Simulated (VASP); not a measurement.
# InSb (F-43m) in VASP: single point with LDA

Aim: the single point of InSb with LDA.

All numbers are computed with VASP 6.6.1; they aren't measurements. Logs are shortened: lines on timing, memory, paths and dates and some standing lists are left out, and cuts for length are marked.

## (1) The cell of the first run

The structure is cubic, space group F-43m (No. 216). The conventional cell has a = 6.633 Å, b = 6.633 Å, c = 6.633 Å, α = 90.00°, β = 90.00°, γ = 90.00°. Within 3.8 Å of In (site symmetry -43m) lie 4 Sb at 2.87 Å. Sb (site symmetry -43m) has 4 In at 2.87 Å within 3.8 Å.

## (2) Single point, LDA

Input file INCAR:

```
  PREC = Accurate
  ENCUT = 500
  EDIFF = 1E-6
  ISMEAR = 0
  SIGMA = 0.1
  LREAL = False
  LASPH = True
  NELM = 120
  ALGO = Normal
  ISIF = 2
  LWAVE = False
  LCHARG = False
  GGA = CA
  NBANDS = 16
  GGA_COMPAT = False
```

Input file KPOINTS:

```
Automatic mesh
0
Gamma
  6 6 6
```

Input file POSCAR:

```
InSb
1.0
    0.0000000000      3.3166107100      3.3166107100
    3.3166107100      0.0000000000      3.3166107100
    3.3166107100      3.3166107100      0.0000000000
In Sb
1 1
Direct
    0.0000000000      0.0000000000      0.0000000000
    0.2500000000      0.2500000000      0.2500000000
```

Potentials or basis: VASP PAW LDA potentials, release 64 (In_d, Sb).

Run with:

```
cat potpaw_LDA.64/In_d/POTCAR potpaw_LDA.64/Sb/POTCAR > POTCAR
mpirun -np 1 vasp_std > vasp.out
```

OUTCAR:

```text
PREC = Accurate
   ENCUT = 500
   EDIFF = 1E-6
   ISMEAR = 0
   LREAL = False
   LASPH = True
   NELM = 120
   ISIF = 2
   GGA = CA

 ion  position               nearest neighbor table
   1  0.000  0.000  0.000-   2 2.87   2 2.87   2 2.87   2 2.87
   2  0.250  0.250  0.250-   1 2.87   1 2.87   1 2.87   1 2.87

  LATTYP: Found a face centered cubic cell.
 ALAT       =     6.6332214200

  Lattice vectors:

 A1 = (   0.0000000000,   3.3166107100,   3.3166107100)
 A2 = (   3.3166107100,   0.0000000000,   3.3166107100)
 A3 = (   3.3166107100,   3.3166107100,   0.0000000000)

Analysis of symmetry for initial positions (statically):
=====================================================================
 Subroutine PRICEL returns:
 Original cell was already a primitive cell.

 Routine SETGRP: Setting up the symmetry group for a
 face centered cubic supercell.

 Subroutine GETGRP returns: Found 24 space group operations
 (whereof 24 operations were pure point group operations)
 out of a pool of 48 trial point group operations.

The static configuration has the point symmetry T_d .

Analysis of symmetry for dynamics (positions and initial velocities):
=====================================================================
 Subroutine PRICEL returns:
 Original cell was already a primitive cell.

 Routine SETGRP: Setting up the symmetry group for a
 face centered cubic supercell.

 Subroutine GETGRP returns: Found 24 space group operations
 (whereof 24 operations were pure point group operations)
 out of a pool of 48 trial point group operations.

The dynamic configuration has the point symmetry T_d .

 Subroutine INISYM returns: Found 24 space group operations
 (whereof 24 operations are pure point group operations),
 and found     1 'primitive' translations

----------------------------------------------------------------------------------------

                                     Primitive cell

  volume of cell :      72.9648

  direct lattice vectors                    reciprocal lattice vectors
     0.000000000  3.316610710  3.316610710    -0.150756312  0.150756312  0.150756312
     3.316610710  0.000000000  3.316610710     0.150756312 -0.150756312  0.150756312
     3.316610710  3.316610710  0.000000000     0.150756312  0.150756312 -0.150756312

  length of vectors
     4.690395847  4.690395847  4.690395847     0.261117592  0.261117592  0.261117592

  position of ions in fractional coordinates (direct lattice)
     0.000000000  0.000000000  0.000000000
     0.250000000  0.250000000  0.250000000

  ion indices of the primitive-cell ions
   primitive index   ion index
                 1           1
                 2           2

----------------------------------------------------------------------------------------

 KPOINTS: Automatic mesh

Automatic generation of k-mesh.
 Grid dimensions read from file:
 generate k-points for:    6    6    6

 Generating k-lattice:

  Cartesian coordinates                     Fractional coordinates (reciprocal lattice)
    -0.025126052  0.025126052  0.025126052     0.166666667  0.000000000  0.000000000
     0.025126052 -0.025126052  0.025126052     0.000000000  0.166666667  0.000000000
     0.025126052  0.025126052 -0.025126052     0.000000000  0.000000000  0.166666667

  Length of vectors
     0.043519599  0.043519599  0.043519599

  Shift w.r.t. Gamma in fractional coordinates (k-lattice)
     0.000000000  0.000000000  0.000000000

 Subroutine IBZKPT returns following result:
 ===========================================

 Found     16 irreducible k-points:

 Following reciprocal coordinates:
            Coordinates               Weight
  0.000000  0.000000  0.000000      1.000000
  0.166667  0.000000  0.000000      8.000000
  0.333333  0.000000  0.000000      8.000000
  0.500000  0.000000  0.000000      4.000000
  0.166667  0.166667  0.000000      6.000000
  0.333333  0.166667  0.000000     24.000000
[... 8 lines left out ...]
 -0.333333  0.333333  0.166667     24.000000
 -0.333333  0.500000  0.166667     12.000000
   k-points           NKPTS =     16   k-points in BZ     NKDIM =     16   number of bands    NBANDS=     16
   number of dos      NEDOS =    301   number of ions     NIONS =      2
   total plane-waves  NPLWV =  46656
   dimension x,y,z NGX =    36 NGY =   36 NGZ =   36
   dimension x,y,z NGXF=    72 NGYF=   72 NGZF=   72
   ions per type =               1   1
   NGX,Y,Z   is equivalent  to a cutoff of  12.76, 12.76, 12.76 a.u.
   NGXF,Y,Z  is equivalent  to a cutoff of  25.52, 25.52, 25.52 a.u.
 SYSTEM =  unknown system
   PREC   = accura    normal or accurate (medium, high low for compatibility)
   ISTART =      0    job   : 0-new  1-cont  2-samecut
   ICHARG =      2    charge: 1-file 2-atom 10-const
   ISPIN  =      1    spin polarized calculation?
   LNONCOLLINEAR =      F non collinear calculations
   LSORBIT =      F    spin-orbit coupling
   LASPH  =      T    aspherical Exc in radial PAW
   ENCUT  =  500.0 eV  36.75 Ry    6.06 a.u.   8.55  8.55  8.55*2*pi/ulx,y,z
   NELM   =    120;   NELMIN=  2; NELMDL= -5     # of ELM steps
   EDIFF  = 0.1E-05   stopping-criterion for ELM
   LREAL  =      F    real-space projection
   EDIFFG = 0.1E-04   stopping-criterion for IOM
   NSW    =      0    number of steps for IOM
   IBRION =     -1    ionic relax: 0-MD 1-quasi-New 2-CG
   NFREE  =      0    steps in history (QN), initial steepest desc. (CG)
   ISIF   =      2    stress and relaxation
   ISYM   =      2    0-nonsym 1-usesym 2-fastsym
   POTIM  = 0.5000    time-step for ionic-motion
   TEBEG  =    0.0;   TEEND  =   0.0 temperature during run
   PSTRESS=    0.0 pullay stress
   NELECT =      18.0000    total number of electrons
   NUPDOWN=      -1.0000    fix difference up-down
   EMIN   =  10.00;   EMAX   =-10.00  energy-range for DOS
   EFERMI =   0.00;   METHOD = LEGACY
   ISMEAR =     0;   SIGMA  =   0.10  broadening in eV -4-tet -1-fermi 0-gaus
   EFERMI_NEDOS =   21; number of points for ismear=-14 and -15
   IALGO  =     38    algorithm
   IMIX   =      4    mixing-type and parameters
     AMIX     =   0.40;   BMIX     =  1.00
     AMIX_MAG =   1.60;   BMIX_MAG =  1.00
  volume/ion in A,a.u.               =      36.48       246.20
  Fermi-wavevector in a.u.,A,eV,Ry     =   1.026742  1.940260 14.343239  1.054198
  Thomas-Fermi vector in A             =   2.160650
   LORBIT       =      0    0 simple, 1 ext, 2 COOP (PROOUT), +10 PAW based schemes
   GGA     = CA    functional components
   LHFCALC =     F    Hartree Fock is set to
   AEXX    =    0.0000 exact exchange contribution
   IVDW    =     0    specifies the selected vdW correction
   LEPSILON=     F    determine dielectric tensor
   LRPA    =     F    only Hartree local field effects (RPA)
 non-spin polarized calculation
 Gauss-broadening in eV      SIGMA  =   0.10
  energy-cutoff  :      500.00
  volume of cell :       72.96
 maximum number of plane-waves:      1874
 NGX is ok and might be reduce to    36

 number of electron      18.0000008 magnetization

 Free energy of the ion-electron system (eV)
  ---------------------------------------------------
  ext. energy  EPLUGINS =         0.00000000
  ---------------------------------------------------
  free energy    TOTEN  =        -8.13454265 eV

  energy without entropy =       -8.13382752  energy(sigma->0) =       -8.13418508

 E-fermi :   4.2048     XC(G=0):  -8.6996

 val. band max:        4.1743595181   @ k =   0.0000   0.0000   0.0000
 cond. band min:       4.4727920055   @ k =   0.5000   0.0000   0.0000
 fundamental gap:      0.2984324874
 Fermi energy:         4.2047984760

 k-point     1 :       0.0000    0.0000    0.0000
  band No.  band energies     occupation
      1     -10.2536      2.00000
      2     -10.2536      2.00000
      3     -10.2536      2.00000
      4     -10.1848      2.00000
      5     -10.1848      2.00000
      6      -6.1734      2.00000
[... 8 lines left out ...]
     15      12.2914      0.00000
     16      12.2914      0.00000

 k-point     2 :       0.1667    0.0000    0.0000
  band No.  band energies     occupation
      1     -10.2628      2.00000
      2     -10.2493      2.00000
      3     -10.2493      2.00000
      4     -10.1851      2.00000
      5     -10.1851      2.00000
      6      -5.9498      2.00000
[... 8 lines left out ...]
     15      11.3935      0.00000
     16      11.3935      0.00000

 k-point     3 :       0.3333    0.0000    0.0000
  band No.  band energies     occupation
      1     -10.2811      2.00000
      2     -10.2419      2.00000
      3     -10.2419      2.00000
      4     -10.1844      2.00000
      5     -10.1844      2.00000
      6      -5.3796      2.00000
[... 8 lines left out ...]
     15      11.7507      0.00000
     16      11.7507      0.00000

 k-point     4 :       0.5000    0.0000    0.0000
  band No.  band energies     occupation
      1     -10.2902      2.00000
      2     -10.2388      2.00000
      3     -10.2388      2.00000
      4     -10.1835      2.00000
      5     -10.1835      2.00000
      6      -4.9754      2.00000
[... 8 lines left out ...]
     15      13.0822      0.00000
     16      13.0822      0.00000
[... 172 lines left out ...]
 k-point    14 :       0.5000    0.3333    0.1667
  band No.  band energies     occupation
      1     -10.2978      2.00000
      2     -10.2338      2.00000
      3     -10.2292      2.00000
      4     -10.1911      2.00000
      5     -10.1817      2.00000
      6      -4.9179      2.00000
[... 8 lines left out ...]
     15      12.6421      0.00000
     16      13.9861      0.00000

 k-point    15 :      -0.3333    0.3333    0.1667
  band No.  band energies     occupation
      1     -10.3020      2.00000
      2     -10.2331      2.00000
      3     -10.2256      2.00000
      4     -10.1900      2.00000
      5     -10.1831      2.00000
      6      -4.5884      2.00000
[... 8 lines left out ...]
     15      13.4250      0.00000
     16      13.8142      0.00000

 k-point    16 :      -0.3333    0.5000    0.1667
  band No.  band energies     occupation
      1     -10.3091      2.00000
      2     -10.2281      2.00000
      3     -10.2208      2.00000
      4     -10.1943      2.00000
      5     -10.1809      2.00000
      6      -4.4284      2.00000
[... 8 lines left out ...]
     15      13.4774      0.00000
     16      14.2478      0.00000

------------------------ aborting loop because EDIFF is reached ----------------------------------------

  FORCE on cell =-STRESS in cart. coord.  units (eV):
  Direction    XX          YY          ZZ          XY          YZ          ZX
  --------------------------------------------------------------------------------------
  -------------------------------------------------------------------------------------
  Total       -1.4090428     -1.4090428     -1.4090428      0.0000000     -0.0000000     -0.0000000
  in kB      -30.9400686    -30.9400686    -30.9400686      0.0000000     -0.0000000     -0.0000000
  external PRESSURE =     -30.9400686 kB  Pullay stress =       0.0000000 kB

 VOLUME and BASIS-vectors are now :
 -----------------------------------------------------------------------------
  energy-cutoff  :      500.00
  volume of cell :       72.96
      direct lattice vectors                 reciprocal lattice vectors
     0.000000000  3.316610710  3.316610710    -0.150756312  0.150756312  0.150756312
     3.316610710  0.000000000  3.316610710     0.150756312 -0.150756312  0.150756312
     3.316610710  3.316610710  0.000000000     0.150756312  0.150756312 -0.150756312

 POSITION                                       TOTAL-FORCE (eV/Angst)
 -----------------------------------------------------------------------------------
      0.00000      0.00000      0.00000        -0.000000     -0.000000     -0.000000
      1.65831      1.65831      1.65831         0.000000      0.000000      0.000000
 -----------------------------------------------------------------------------------
    total drift:                               -0.000000     -0.000000     -0.000000

  FREE ENERGIE OF THE ION-ELECTRON SYSTEM (eV)
  ---------------------------------------------------
  free  energy   TOTEN  =        -8.1345426476 eV

  energy  without entropy=       -8.1338275210  energy(sigma->0) =       -8.13418508
```

It took 17 s on 1 thread of Intel Xeon (Emerald Rapids), shared host; peak memory 0.18 GiB.

What came out:

- Free energy: -8.1345 eV
- Pressure: -3.1 GPa
- Band gap on the k mesh: zero (filled and empty bands touch)

Caveat: the cell stands under tension; semilocal functionals underestimate gaps, and a narrow one can read as zero; spin-orbit coupling is left out, which moves the levels of the heavy elements.

The gap in the log of VASP goes by the Fermi energy; the results here count the filled bands.